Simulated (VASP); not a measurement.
# HgTe (F-43m) in VASP: notebook, part 2 of 2

VASP 6.6.1. The steps go on from the part before.

## Step 4: Relaxation of cell and atoms, PBEsol

This run uses another cell than the first one, of 34.51 Å³/atom.

INCAR

```
SYSTEM = HgTe
PREC = Accurate
ENCUT = 600
EDIFF = 1E-6
ISMEAR = -1
SIGMA = 0.15
LREAL = .FALSE.
LASPH = .TRUE.
NELM = 60
ALGO = Normal
ISIF = 3
LWAVE = .FALSE.
LCHARG = .FALSE.
GGA = PS
IBRION = 2
NSW = 80
EDIFFG = -0.001
```

KPOINTS

```
regular mesh
0
G
  12 12 12
  0 0 0
```

POSCAR

```
HgTe
1.0
    0.0000000000      3.2558862266      3.2558862266
    3.2558862266      0.0000000000      3.2558862266
    3.2558862266      3.2558862266      0.0000000000
Hg Te
1 1
Direct
    0.0000000000      0.0000000000      0.0000000000
    0.7500000000      0.7500000000      0.7500000000
```

Potentials or basis: VASP PAW PBE potentials, release 64 (Hg, Te).

On the command line:

```sh
$ cat potpaw_PBE.64/Hg/POTCAR potpaw_PBE.64/Te/POTCAR > POTCAR
$ mpirun -np 1 vasp_std > vasp.out
```

OUTCAR:

```text
SYSTEM = HgTe
   PREC = Accurate
   ENCUT = 600
   EDIFF = 1E-6
   ISMEAR = -1
   LREAL = .FALSE.
   LASPH = .TRUE.
   NELM = 60
   ISIF = 3
   GGA = PS
   IBRION = 2
   NSW = 80
   EDIFFG = -0.001

 ion  position               nearest neighbor table
   1  0.000  0.000  0.000-   2 2.82   2 2.82   2 2.82   2 2.82
   2  0.750  0.750  0.750-   1 2.82   1 2.82   1 2.82   1 2.82

  LATTYP: Found a face centered cubic cell.
 ALAT       =     6.5117724532

  Lattice vectors:

 A1 = (   0.0000000000,   3.2558862266,   3.2558862266)
 A2 = (   3.2558862266,   0.0000000000,   3.2558862266)
 A3 = (   3.2558862266,   3.2558862266,   0.0000000000)

Analysis of symmetry for initial positions (statically):
[... 440 lines left out ...]
 fundamental gap:      0.3865863499
 Fermi energy:         2.9433277714

 k-point     1 :       0.0000    0.0000    0.0000
  band No.  band energies     occupation
      1      -9.1566      2.00000
      2      -4.5101      2.00000
      3      -4.5101      2.00000
      4      -4.5101      2.00000
      5      -4.0038      2.00000
      6      -4.0038      2.00000
      7       1.8297      1.99881
      8       2.6914      1.68573
      9       2.6914      1.68573
     10       2.6914      1.68573
     11       6.9178      0.00000
     12       6.9178      0.00000
     13       6.9178      0.00000
[... 354 lines left out ...]
  band No.  band energies     occupation
      1      -8.5543      2.00000
      2      -4.3705      2.00000
      3      -4.3482      2.00000
      4      -4.0200      2.00000
      5      -3.9935      2.00000
      6      -3.7003      2.00000
      7      -2.5485      2.00000
      8       0.6039      2.00000
      9       1.5101      1.99986
     10       4.4329      0.00010
     11       7.2148      0.00000
     12       8.2510      0.00000
     13       9.2707      0.00000

 [... further k-points ...]
[... 5 lines left out ...]
  --------------------------------------------------------------------------------------
  -------------------------------------------------------------------------------------
  Total       -0.0004732     -0.0004732     -0.0004732      0.0000000      0.0000000     -0.0000000
  in kB       -0.0109535     -0.0109535     -0.0109535      0.0000000      0.0000000     -0.0000000
  external PRESSURE =      -0.0109535 kB  Pullay stress =       0.0000000 kB
[... 17 lines left out ...]
  FREE ENERGIE OF THE ION-ELECTRON SYSTEM (eV)
  ---------------------------------------------------
  free  energy   TOTEN  =        -4.3796293566 eV

  energy  without entropy=       -4.3714784823  energy(sigma->0) =       -4.37555392

 reached required accuracy - stopping structural energy minimisation
```

OSZICAR:

```text
N       E                     dE             d eps       ncg     rms          rms(c)
DAV:   1     0.115813267176E+03    0.11581E+03   -0.88485E+03  1872   0.135E+03
DAV:   2     0.414900697271E+00   -0.11540E+03   -0.10835E+03  1972   0.277E+02
DAV:   3    -0.456151310122E+01   -0.49764E+01   -0.49494E+01  2327   0.595E+01
[... 43 lines left out ...]
DAV:   4    -0.437962938161E+01    0.55239E-06   -0.54415E-07   936   0.644E-03
   7 F= -.43796294E+01 E0= -.43755563E+01  d E =-.101367E-05
       N       E                     dE             d eps       ncg     rms          rms(c)
DAV:   1    -0.437963775717E+01   -0.78232E-05   -0.16693E-04  2027   0.160E-01    0.216E-02
DAV:   2    -0.437963020460E+01    0.75526E-05   -0.20121E-05  1957   0.678E-02    0.777E-03
DAV:   3    -0.437962935657E+01    0.84803E-06   -0.21090E-06   936   0.147E-02
   8 F= -.43796294E+01 E0= -.43755539E+01  d E =-.988634E-06
```

Run time: 2.4 min. Hardware: 1 thread of AMD EPYC 9R45 (Zen 5), shared host; peak memory 0.27 GiB.

What came out:

```
Free energy                           : -4.3796 eV
Relaxed volume                        : 34.61 Å³/atom
Relaxed cell                          : a = 4.609 Å, b = 4.609 Å, c = 4.609 Å, α = 60.00°, β = 60.00°, γ = 60.00°
Space group after relaxing (to 0.1 Å) : F-43m (No. 216)
Energy gained by relaxing             : 0.0 meV/atom
Ionic steps                           : 8
Pressure after relaxing               : 0.0 GPa
Band gap on the k mesh                : zero (filled and empty bands touch)
```

Final structure:
```yaml
crystal:
  lattice:
    - [0.00000, 3.25882, 3.25882]
    - [3.25882, 0.00000, 3.25882]
    - [3.25882, 3.25882, 0.00000]
  atoms:
    - { symbol: Hg, position: [0.00000, 0.00000, 0.00000] }
    - { symbol: Te, position: [0.75000, 0.75000, 0.75000] }
```

Caveat: semilocal functionals underestimate gaps, and a narrow one can read as zero; the PAW data sets were made with another functional, which shifts forces and pressure a little; spin-orbit coupling is left out, which moves the levels of the heavy elements.

## Step 5: Overview

| task | cell | cutoff (eV) | gap on the mesh (eV) | pressure (GPa) |
| --- | --- | --- | --- | --- |
| single point | a = 4.012 Å, angles 60.0°, 2 atoms | 520 | 0.21 | 50.8 |
| relaxation of cell and atoms | relaxed to 50 GPa from a = 4.604 Å, angles 60.0°, 2 atoms | 600 | 0.21 | 50.0 |
| relaxation of cell and atoms | relaxed from a = 4.605 Å, angles 60.0°, 2 atoms | 600 | none | 0.0 |

Alike in all rows: level PBEsol; potentials or basis VASP PAW PBE potentials, release 64 (Hg, Te); no spin polarisation; k mesh 12 × 12 × 12; smearing fermi-dirac 0.15 eV.

Caveats: the PAW data sets were made with another functional, which shifts forces and pressure a little; spin-orbit coupling is left out, which moves the levels of the heavy elements; the cell stands under pressure (at least some runs); the cell is relaxed towards a set pressure, so the run minimises the enthalpy, not the energy (at least some runs); the volume moved by over 15 % at a fixed basis, so the end points are rough (at least some runs); semilocal functionals underestimate gaps, and a narrow one can read as zero (at least some runs).

Absolute energies hang on the potentials; compare differences alone.

The gap in the log of VASP goes by the Fermi energy; the results here count the filled bands.